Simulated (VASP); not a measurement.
# Ge in VASP: notebook

Runs on Ge. Level: PBE. Tasks: relaxation of cell and atoms.

All numbers are computed with VASP 6.6.1; they aren't measurements. Logs are shortened: lines on timing, memory, paths and dates and some standing lists are left out, and cuts for length are marked.

## (1) The cell of the first run

Symmetry: P4/mmm, No. 123, tetragonal system. The conventional cell has a = 2.761 Å, b = 2.761 Å, c = 2.658 Å, α = 90.00°, β = 90.00°, γ = 90.00°. Ge (site symmetry 4/mmm) has 6 Ge at 2.66 to 2.76 Å within 3.5 Å.

## (2) Relaxation of cell and atoms, PBE

INCAR

```
SYSTEM = Ge
PREC = Accurate
ENCUT = 600
EDIFF = 1E-6
ISMEAR = 0
SIGMA = 0.1
LREAL = .FALSE.
LASPH = .TRUE.
NELM = 80
ALGO = Normal
ISIF = 3
LWAVE = .FALSE.
LCHARG = .FALSE.
GGA = PE
IBRION = 2
NSW = 100
EDIFFG = -0.01
```

KPOINTS

```
regular mesh
0
G
  20 20 20
  0 0 0
```

POSCAR

```
Ge
1.0
    2.7611775775      0.0000000000      0.0000000000
    0.0000000000      2.7611775775      0.0000000000
    0.0000000000      0.0000000000      2.6581553585
Ge
1
Direct
    0.5000000000      0.5000000000      0.5000000000
```

Potentials or basis: VASP PAW PBE potentials, release 64 (Ge_d).

The run is started by

```console
$ cat potpaw_PBE.64/Ge_d/POTCAR > POTCAR
$ mpirun -np 1 vasp_std > vasp.out
```

OUTCAR:

```text
SYSTEM = Ge
   PREC = Accurate
   ENCUT = 600
   EDIFF = 1E-6
   ISMEAR = 0
   LREAL = .FALSE.
   LASPH = .TRUE.
   NELM = 80
   ISIF = 3
   GGA = PE
   IBRION = 2
   NSW = 100
   EDIFFG = -0.01

 ion  position               nearest neighbor table
   1  0.500  0.500  0.500-

  LATTYP: Found a simple tetragonal cell.
 ALAT       =     2.7611775775
 C/A-ratio  =     0.9626890281

  Lattice vectors:

 A1 = (   2.7611775775,   0.0000000000,   0.0000000000)
 A2 = (   0.0000000000,   2.7611775775,   0.0000000000)
 A3 = (   0.0000000000,   0.0000000000,   2.6581553585)

Analysis of symmetry for initial positions (statically):
=====================================================================
 Subroutine PRICEL returns:
 Original cell was already a primitive cell.

 Routine SETGRP: Setting up the symmetry group for a
 simple tetragonal supercell.

 Subroutine GETGRP returns: Found 16 space group operations
 (whereof 16 operations were pure point group operations)
 out of a pool of 16 trial point group operations.

The static configuration has the point symmetry D_4h.

Analysis of symmetry for dynamics (positions and initial velocities):
=====================================================================
 Subroutine PRICEL returns:
 Original cell was already a primitive cell.

 Routine SETGRP: Setting up the symmetry group for a
 simple tetragonal supercell.

 Subroutine GETGRP returns: Found 16 space group operations
 (whereof 16 operations were pure point group operations)
 out of a pool of 16 trial point group operations.

The dynamic configuration has the point symmetry D_4h.

 Subroutine INISYM returns: Found 16 space group operations
 (whereof 16 operations are pure point group operations),
 and found     1 'primitive' translations

----------------------------------------------------------------------------------------

                                     Primitive cell

  volume of cell :      20.2660

  direct lattice vectors                    reciprocal lattice vectors
     2.761177577  0.000000000  0.000000000     0.362164320  0.000000000  0.000000000
     0.000000000  2.761177577  0.000000000     0.000000000  0.362164320  0.000000000
     0.000000000  0.000000000  2.658155359     0.000000000  0.000000000  0.376200735

  length of vectors
     2.761177577  2.761177577  2.658155359     0.362164320  0.362164320  0.376200735

  position of ions in fractional coordinates (direct lattice)
[... 98 lines left out ...]
  volume/ion in A,a.u.               =      20.27       136.76
  Fermi-wavevector in a.u.,A,eV,Ry     =   1.447198  2.734807 28.495782  2.094381
  Thomas-Fermi vector in A             =   2.565180
   LORBIT       =      0    0 simple, 1 ext, 2 COOP (PROOUT), +10 PAW based schemes
   GGA     = PE    functional components
   LHFCALC =     F    Hartree Fock is set to
   AEXX    =    0.0000 exact exchange contribution
   IVDW    =     0    specifies the selected vdW correction
   LEPSILON=     F    determine dielectric tensor
   LRPA    =     F    only Hartree local field effects (RPA)
 conjugate gradient relaxation of ions
 non-spin polarized calculation
 Gauss-broadening in eV      SIGMA  =   0.10
  energy-cutoff  :      600.00
  volume of cell :       20.27
 maximum number of plane-waves:       715
 NGX is ok and might be reduce to    24

--------------------------------------- Ionic step        1  -------------------------------------------

 number of electron      14.0000006 magnetization

 Free energy of the ion-electron system (eV)
  ---------------------------------------------------
  ext. energy  EPLUGINS =         0.00000000
  ---------------------------------------------------
  free energy    TOTEN  =        -4.26491699 eV

  energy without entropy =       -4.26223169  energy(sigma->0) =       -4.26357434

------------------------ aborting loop because EDIFF is reached ----------------------------------------

  FORCE on cell =-STRESS in cart. coord.  units (eV):
  Direction    XX          YY          ZZ          XY          YZ          ZX
  --------------------------------------------------------------------------------------
  -------------------------------------------------------------------------------------
  Total       -0.2644430     -0.2644430      0.1331209      0.0000000      0.0000000      0.0000000
  in kB      -20.9061255    -20.9061255     10.5241664      0.0000000      0.0000000      0.0000000
  external PRESSURE =     -10.4293615 kB  Pullay stress =       0.0000000 kB
[... 232 lines left out ...]
--------------------------------------- Ionic step        8  -------------------------------------------

 number of electron      13.9999994 magnetization

 Free energy of the ion-electron system (eV)
  ---------------------------------------------------
  ext. energy  EPLUGINS =         0.00000000
  ---------------------------------------------------
  free energy    TOTEN  =        -4.27111586 eV

  energy without entropy =       -4.26861257  energy(sigma->0) =       -4.26986422

 E-fermi :   5.8929     XC(G=0): -10.9067

 val. band max:        5.8791582945   @ k =   0.3000   0.2000   0.3000
 cond. band min:       5.9151248033   @ k =   0.5000   0.3500   0.0000
 fundamental gap:      0.0359665088
 Fermi energy:         5.8928567257

 k-point     1 :       0.0000    0.0000    0.0000
  band No.  band energies     occupation
      1     -18.7611      2.00000
      2     -18.7610      2.00000
      3     -18.5184      2.00000
      4     -18.5183      2.00000
      5     -18.5183      2.00000
      6      -6.8163      2.00000
      7      12.4909      0.00000
      8      12.4909      0.00000
      9      12.4940      0.00000
     10      15.9273      0.00000
     11      15.9290      0.00000
[... 309 lines left out ...]
 k-point    24 :       0.2000    0.1000    0.0000
  band No.  band energies     occupation
      1     -18.7437      2.00000
      2     -18.6881      2.00000
      3     -18.5474      2.00000
      4     -18.5396      2.00000
      5     -18.5224      2.00000
      6      -5.8452      2.00000
      7       7.0992      0.00000
      8      10.9381      0.00000
      9      13.4072      0.00000
     10      17.4647      0.00000
     11      20.0328      0.00000

 [... further k-points ...]

------------------------ aborting loop because EDIFF is reached ----------------------------------------

  FORCE on cell =-STRESS in cart. coord.  units (eV):
  Direction    XX          YY          ZZ          XY          YZ          ZX
  --------------------------------------------------------------------------------------
  -------------------------------------------------------------------------------------
  Total       -0.0001715     -0.0001715      0.0051829      0.0000000      0.0000000      0.0000000
  in kB       -0.0137879     -0.0137879      0.4167015      0.0000000      0.0000000      0.0000000
  external PRESSURE =       0.1297086 kB  Pullay stress =       0.0000000 kB
[... 16 lines left out ...]
  FREE ENERGIE OF THE ION-ELECTRON SYSTEM (eV)
  ---------------------------------------------------
  free  energy   TOTEN  =        -4.2711158621 eV

  energy  without entropy=       -4.2686125693  energy(sigma->0) =       -4.26986422

 reached required accuracy - stopping structural energy minimisation
```

It took 11 min on 1 thread of Intel Xeon 8259CL, shared host; peak memory 0.29 GiB.

Results:

- Free energy: -4.2711 eV
- Relaxed volume: 19.93 Å³/atom
- Relaxed cell: a = 2.711 Å, b = 2.711 Å, c = 2.711 Å, α = 90.00°, β = 90.00°, γ = 90.00°
- Space group after relaxing (to 0.1 Å): Pm-3m (No. 221)
- Energy gained by relaxing: 6.2 meV/atom
- Ionic steps: 8
- Pressure after relaxing: 0.0 GPa
- Band gap on the k mesh: zero (bands 7 and 8 overlap by 9.10 eV)

Step by step:
| step | energy change (eV) | largest force (eV/Å) | pressure (GPa) | volume (Å³) |
| --- | --- | --- | --- | --- |
| 1 | 0.0000 | 0.0000 | -1.04 | 20.27 |
| 2 | -0.0047 | 0.0000 | 0.28 | 19.88 |
| 3 | -0.0051 | 0.0000 | 1.05 | 19.67 |
| 4 | -0.0052 | 0.0000 | 0.65 | 19.74 |
| 5 | -0.0052 | 0.0000 | 0.77 | 19.73 |
| 6 | -0.0062 | 0.0000 | 0.05 | 19.91 |
| 7 | -0.0062 | 0.0000 | 0.07 | 19.91 |
| 8 | -0.0062 | 0.0000 | 0.01 | 19.93 |

Final structure:
```cif
data_structure
_symmetry_space_group_name_H-M 'P 1'
_symmetry_Int_Tables_number 1
_cell_length_a 2.7112
_cell_length_b 2.7112
_cell_length_c 2.7110
_cell_angle_alpha 90.000
_cell_angle_beta 90.000
_cell_angle_gamma 90.000
_cell_volume 19.93
loop_
_atom_site_label
_atom_site_type_symbol
_atom_site_fract_x
_atom_site_fract_y
_atom_site_fract_z
_atom_site_occupancy
Ge1 Ge 0.50000 0.50000 0.50000 1
```

Levels at points of the mesh, in eV from the Fermi level:
| k point | band 3 | band 4 | band 5 | band 6 | band 7 | band 8 | band 9 | band 10 | band 11 |
| --- | --- | --- | --- | --- | --- | --- | --- | --- | --- |
| (0.00, 0.00, 0.00) | -24.41 | -24.41 | -24.41 | -12.71 | 6.60 | 6.60 | 6.60 | 10.03 | 10.04 |
| (0.50, 0.00, 0.00) | -24.47 | -24.46 | -24.41 | -9.00 | -5.55 | 9.44 | 9.45 | 13.24 | 15.20 |
| (0.50, 0.50, 0.00) | -24.47 | -24.47 | -24.34 | -5.08 | -2.50 | -2.50 | 3.21 | 12.23 | 19.35 |
| (0.00, 0.00, 0.50) | -24.47 | -24.46 | -24.41 | -9.00 | -5.55 | 9.44 | 9.44 | 13.23 | 15.20 |
| (0.50, 0.00, 0.50) | -24.47 | -24.47 | -24.34 | -5.07 | -2.50 | -2.50 | 3.21 | 12.23 | 19.34 |
| (0.50, 0.50, 0.50) | -24.55 | -24.33 | -24.33 | -0.55 | 0.35 | 0.35 | 0.35 | 6.91 | 6.91 |

## (3) Relaxation of cell and atoms, PBE

INCAR

```
SYSTEM = Ge
PREC = Accurate
ENCUT = 600
EDIFF = 1E-6
ISMEAR = 0
SIGMA = 0.2
LREAL = .FALSE.
LASPH = .TRUE.
NELM = 60
ALGO = Normal
ISIF = 3
LWAVE = .FALSE.
LCHARG = .FALSE.
GGA = PE
IBRION = 2
NSW = 80
EDIFFG = -0.025
```

KPOINTS

```
Automatic mesh
0
G
  8 4 4
  0 0 0
```

POSCAR

```
Ge
1.0
   -0.0237173103      2.7607584129     -0.0028469639
    0.0165666294     -0.0056937439      5.4607850906
    5.4878364946     -0.0474346205      0.0165671644
Ge
4
Direct
    0.4912153019      0.2562772226      0.2565907919
    0.5056731752      0.7438372512      0.2352368995
    0.5261112756      0.2550231476      0.7535154949
    0.4770002473      0.7448623787      0.7546568137
```

Potentials or basis: VASP PAW PBE potentials, release 64 (Ge_d).

The run is started by

```console
$ cat potpaw_PBE.64/Ge_d/POTCAR > POTCAR
$ mpirun -np 1 vasp_std > vasp.out
```

OUTCAR:

```text
SYSTEM = Ge
   PREC = Accurate
   ENCUT = 600
   EDIFF = 1E-6
   ISMEAR = 0
   LREAL = .FALSE.
   LASPH = .TRUE.
   NELM = 60
   ISIF = 3
   GGA = PE
   IBRION = 2
   NSW = 80
   EDIFFG = -0.025

 ion  position               nearest neighbor table
   1  0.491  0.256  0.257-   2 2.66   3 2.73   3 2.76   2 2.80
   2  0.506  0.744  0.235-   4 2.64   1 2.66   1 2.80   4 2.85
   3  0.526  0.255  0.754-   4 2.68   1 2.73   1 2.76   4 2.79
   4  0.477  0.745  0.755-   2 2.64   3 2.68   3 2.79   2 2.85

  LATTYP: Found a triclinic cell.
 ALAT       =     5.4880664997
 B/A-ratio  =     0.5030663814
 C/A-ratio  =     0.9950340778
 COS(alpha) =     0.0020998587
 COS(beta)  =     0.0060613602
 COS(gamma) =     0.0172362054

[... 382 lines left out ...]
  ext. energy  EPLUGINS =         0.00000000
  ---------------------------------------------------
  free energy    TOTEN  =       -16.96083520 eV

  energy without entropy =      -16.91898274  energy(sigma->0) =      -16.93990897

 E-fermi :   5.7470     XC(G=0): -10.8353

 val. band max:        5.7303671250   @ k =   0.3750  -0.0000  -0.0000
 cond. band min:       5.7542260399   @ k =   0.2500  -0.0000   0.5000
 fundamental gap:      0.0238589149
 Fermi energy:         5.7470326477

 k-point     1 :       0.0000    0.0000    0.0000
  band No.  band energies     occupation
      1     -18.9032      2.00000
      2     -18.8847      2.00000
      3     -18.8669      2.00000
      4     -18.8511      2.00000
      5     -18.8037      2.00000
      6     -18.7684      2.00000
[... 853 lines left out ...]
     32       8.4170      0.00000
     33      10.5397      0.00000

 [... further k-points ...]

------------------------ aborting loop because EDIFF is reached ----------------------------------------

  FORCE on cell =-STRESS in cart. coord.  units (eV):
  Direction    XX          YY          ZZ          XY          YZ          ZX
  --------------------------------------------------------------------------------------
  -------------------------------------------------------------------------------------
  Total        0.0544951      0.0274131      0.0303171      0.0072938      0.0009462     -0.0011171
  in kB        1.0799160      0.5432385      0.6007861      0.1445388      0.0187500     -0.0221381
  external PRESSURE =       0.7413135 kB  Pullay stress =       0.0000000 kB
[... 19 lines left out ...]
  FREE ENERGIE OF THE ION-ELECTRON SYSTEM (eV)
  ---------------------------------------------------
  free  energy   TOTEN  =       -16.9608352002 eV

  energy  without entropy=      -16.9189827367  energy(sigma->0) =      -16.93990897

 reached required accuracy - stopping structural energy minimisation
```

OSZICAR:

```text
N       E                     dE             d eps       ncg     rms          rms(c)
DAV:   1     0.487434600442E+03    0.48743E+03   -0.31007E+04  5168   0.518E+03
DAV:   2     0.643604483460E+02   -0.42307E+03   -0.41745E+03  4488   0.864E+02
DAV:   3    -0.129501418188E+02   -0.77311E+02   -0.76385E+02  5264   0.220E+02
DAV:   4    -0.168514955976E+02   -0.39014E+01   -0.38862E+01  5024   0.575E+01
[... 120 lines left out ...]
DAV:   3    -0.169610293621E+02    0.36100E-02   -0.74288E-03  5852   0.114E+00    0.758E-02
DAV:   4    -0.169608423345E+02    0.18703E-03   -0.77009E-04  5098   0.444E-01    0.346E-02
DAV:   5    -0.169608331760E+02    0.91585E-05   -0.69728E-05  5476   0.354E-01    0.135E-02
DAV:   6    -0.169608344876E+02   -0.13116E-05   -0.12679E-05  5548   0.160E-01    0.577E-03
DAV:   7    -0.169608352002E+02   -0.71260E-06   -0.35703E-06  3522   0.417E-02
  14 F= -.16960835E+02 E0= -.16939909E+02  d E =-.169603E-03
```

Wall time 36 min (1 thread of Intel Xeon 8259CL, shared host); peak memory 0.31 GiB.

Results:

```yaml
Free_energy: -16.9608 eV
Relaxed_volume: 20.21 Å³/atom
Relaxed_cell: a = 2.763 Å, b = 5.301 Å, c = 5.521 Å, α = 90.00°, β = 90.07°, γ = 90.00°
Space_group_after_relaxing_to_0.1_Å: Pbcm (No. 57)
Energy_gained_by_relaxing: 9.3 meV/atom
Ionic_steps: 14
Pressure_after_relaxing: 0.1 GPa
Largest_force_after_relaxing: 0.015 eV/Å
Band_gap_on_the_k_mesh: zero (bands 28 and 29 overlap by 2.60 eV)
```

Forces in eV/Å, atoms in the order of the input:
```
Ge  -0.004  0.007 -0.002
Ge   0.013 -0.007  0.002
Ge  -0.001 -0.012 -0.001
Ge  -0.007  0.012  0.001
```

Step by step:
| step | energy change (eV) | largest force (eV/Å) | pressure (GPa) | volume (Å³) |
| --- | --- | --- | --- | --- |
| 1 | 0.0000 | 0.3075 | -1.09 | 82.73 |
| 2 | -0.0165 | 0.2520 | 0.06 | 81.05 |
| 3 | -0.0187 | 0.2073 | 0.97 | 79.89 |
| 4 | -0.0289 | 0.0780 | 0.62 | 80.26 |
| 5 | -0.0315 | 0.0759 | 0.29 | 80.52 |
| 6 | -0.0316 | 0.0786 | 0.46 | 80.56 |
| 7 | -0.0335 | 0.0474 | -0.33 | 81.43 |
| 8 | -0.0335 | 0.0522 | -0.29 | 81.39 |
| 9 | -0.0361 | 0.0234 | -0.24 | 81.32 |
| 10 | -0.0366 | 0.0233 | -0.27 | 81.29 |
| 11 | -0.0369 | 0.0300 | -0.23 | 81.23 |
| 12 | -0.0369 | 0.0271 | -0.12 | 81.25 |
| 13 | -0.0369 | 0.0278 | -0.18 | 81.25 |
| 14 | -0.0371 | 0.0150 | 0.07 | 80.85 |

Final structure:
```
Ge
1.0
    -0.00170    2.76260   -0.00009
     0.00036   -0.00018    5.30060
     5.52123   -0.00335   -0.00005
Ge
4
Direct
  0.49387 0.25006 0.25472
  0.50375 0.74997 0.24493
  0.52195 0.25000 0.75456
  0.48043 0.74997 0.74580
```

Levels at points of the mesh, in eV from the Fermi level:
| k point | band 26 | band 27 | band 28 | band 29 | band 30 | band 31 |
| --- | --- | --- | --- | --- | --- | --- |
| (0.00, 0.00, 0.00) | -4.83 | -2.66 | -2.09 | 3.30 | 6.02 | 6.03 |
| (0.50, 0.00, 0.00) | -2.60 | -2.59 | -2.09 | -0.66 | -0.07 | 0.57 |
| (0.00, 0.50, 0.00) | -4.23 | 0.03 | 0.03 | 3.06 | 3.06 | 7.22 |
| (0.50, 0.50, 0.00) | -4.19 | -1.41 | -1.41 | -1.39 | -1.39 | 3.05 |
| (0.00, 0.00, 0.50) | -4.39 | -0.73 | -0.71 | 2.85 | 2.87 | 7.04 |
| (0.50, 0.00, 0.50) | -3.66 | -1.65 | -1.63 | -1.06 | -1.05 | 2.28 |
| (0.00, 0.50, 0.50) | 0.28 | 0.29 | 0.30 | 1.37 | 1.38 | 1.38 |
| (0.50, 0.50, 0.50) | -3.17 | -3.16 | -3.15 | 2.98 | 2.99 | 3.00 |

The gap in the log of VASP goes by the Fermi energy; the results here count the filled bands.